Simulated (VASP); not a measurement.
K, 1 atom in the cell. It takes space group Im-3m (No. 229, cubic). Conventional cell: a = 5.225 Å, b = 5.225 Å, c = 5.225 Å, α = 90.00°, β = 90.00°, γ = 90.00°. 

| Item | Value |
| --- | --- |
| Program | VASP 6.6.1 |
| Task | single point |
| Functional | PBE |
| Potentials or basis | VASP PAW PBE potentials, release 64 (K_sv) |
| Cutoff | 500 eV |
| k mesh | 10 × 10 × 10 |
| Occupations | gaussian, width 0.05 eV |
| Spin | no spin polarisation |
| Dipole correction | no |
| Charge | -0.2 |
| Further INCAR settings | ALGO = Normal; EDIFF = 1e-06; NBANDS = 10; NELECT = 9.2 |

Potentials or basis: VASP PAW PBE potentials, release 64 (K_sv).

The run is started by

```bash
$ cat potpaw_PBE.64/K_sv/POTCAR > POTCAR
$ mpirun -np 1 vasp_std > vasp.out
```

Hardware: 1 thread of Intel Xeon 8481C, with other jobs on the host.

Problem. Estimate the wall time of this run.

Solution. Run time: 24 s on 1 thread of Intel Xeon 8481C, on a shared host, peak memory 0.21 GiB. Counts: scf iterations 12, k points 47.
